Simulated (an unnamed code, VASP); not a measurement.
Two plane-wave programs on C

Contents of INCAR:

```
SYSTEM = C
PREC     = Accurate       ! precision mode
ENCUT    = 520            ! plane-wave cutoff, eV
EDIFF    = 1E-6           ! SCF threshold, eV
ISMEAR   = 0              ! smearing method
SIGMA    = 0.04           ! smearing width, eV
LREAL    = .FALSE.        ! projectors in reciprocal space
LASPH    = .TRUE.         ! aspherical terms in the spheres
NELM     = 120            ! most SCF steps
ALGO     = Normal         ! electronic algorithm
ISIF     = 2              ! what is computed and relaxed
LWAVE    = .FALSE.        ! write WAVECAR
LCHARG   = .FALSE.        ! write CHGCAR
LDIPOL   = .TRUE.       
IDIPOL   = 3            
DIPOL    = 0.5 0.5 0.643
GGA      = PS             ! functional
IVDW     = 13             ! dispersion correction
NBANDS   = 41             ! bands
GGA_COMPAT= .FALSE.      
NELMDL   = -8
```

File KPOINTS:

```
Automatic mesh
0
G
  6 6 1
  0 0 0
```

POSCAR

```
C
1.0
    6.1421700958      2.1277101349      0.0000000000
   -4.9137360766      4.2554202698      0.0000000000
    0.0000000000      0.0000000000     21.9912758565
C
14
Direct
    0.0960031564      0.1189548205      0.6447576873
    0.2382095934      0.5463908883      0.6412397380
    0.3810451795      0.9770483359      0.6447576873
    0.5229516641      0.4039968436      0.6447576873
    0.6666666667      0.8333333333      0.6438068622
    0.8081812949      0.2617904066      0.6412397380
    0.9536091117      0.6918187051      0.6412397380
    0.1436523080      0.9277133154      0.6471402309
    0.2840610074      0.3563476920      0.6471402309
    0.4294343132      0.7869705064      0.6396840570
    0.5722866846      0.2159389926      0.6471402309
    0.7130294936      0.6424638069      0.6396840570
    0.8575361931      0.0705656868      0.6396840570
    0.0000000000      0.5000000000      0.6379254789
```

Input for the unnamed code:

```yaml
crystal:
  lattice:
    - [6.1421700958, 2.1277101349, 0.0]
    - [-4.9137360766, 4.2554202698, 0.0]
    - [0.0, 0.0, 21.9912758565]
  atoms:
    - { symbol: C, position: [0.0960031564, 0.1189548205, 0.6447576873] }
    - { symbol: C, position: [0.2382095934, 0.5463908883, 0.641239738] }
    - { symbol: C, position: [0.3810451795, 0.9770483359, 0.6447576873] }
    - { symbol: C, position: [0.5229516641, 0.4039968436, 0.6447576873] }
    - { symbol: C, position: [0.6666666667, 0.8333333333, 0.6438068622] }
    - { symbol: C, position: [0.8081812949, 0.2617904066, 0.641239738] }
    - { symbol: C, position: [0.9536091117, 0.6918187051, 0.641239738] }
    - { symbol: C, position: [0.143652308, 0.9277133154, 0.6471402309] }
    - { symbol: C, position: [0.2840610074, 0.356347692, 0.6471402309] }
    - { symbol: C, position: [0.4294343132, 0.7869705064, 0.639684057] }
    - { symbol: C, position: [0.5722866846, 0.2159389926, 0.6471402309] }
    - { symbol: C, position: [0.7130294936, 0.6424638069, 0.639684057] }
    - { symbol: C, position: [0.8575361931, 0.0705656868, 0.639684057] }
    - { symbol: C, position: [0.0, 0.5, 0.6379254789] }
basis:
  ecutwfc: 420
kpoints:
  mp_grid: { grid: [6, 6, 1] }
hamiltonian:
  xc: pbesol
  dispersion: d4
  pseudopotentials: { kind: paw, paw: { folder: soft_1 } }
scf:
  occupations: { method: gaussian, width: 0.04 }
  n_extra_bands: 10
  max_iter: 160
output:
  forces: true
  eigenvalues: true
efield:
  axis: 3
  dipole_correction: true
```

Alike in both runs: task single point; functional PBEsol; dispersion D4; k mesh 6 × 6 × 1; occupations gaussian, width 0.04 eV; no spin polarisation.

|  | VASP | unnamed code |
| --- | --- | --- |
| version | VASP 6.6.1 | unnamed code |
| potentials or method | VASP PAW PBE potentials, release 64 (C) | scalar-relativistic, plane waves, PAW |
| plane-wave cutoff (eV) | 520 | 420 |
| valence electrons in the cell | 56 | 56 |

VASP gave:

| Quantity | Value |
| --- | --- |
| gap on the k mesh at the Fermi level (eV) | 0.04 |
| least direct gap on the mesh (eV) | 0.04 |
| rms of the force components (eV/Å) | 0.534 |

Q: What did the unnamed code give for the same quantities?

A: gap on the k mesh at the Fermi level (eV): 0.04; least direct gap on the mesh (eV): 0.04; rms of the force components (eV/Å): 0.537.

VASP's potentials were made for PBE, not for PBEsol, and the unnamed code warns of the same on its side. Atom by atom the forces differ by 0.004 eV/Å (rms over components).

Cost of the runs:

- unnamed code: 17 s of wall time on 6 threads of an Intel Xeon at 2.5 GHz (Skylake/Cascade Lake), started by `dft run input.yaml --threads 6 --pin off --max-ram 17408MiB --backend cpu --events-out ev --progress --plain --runs-dir out`.

Each run was timed once on a host shared with other jobs, which can slow it. A run may also have computed things that aren't shown. The unnamed code was a development build.
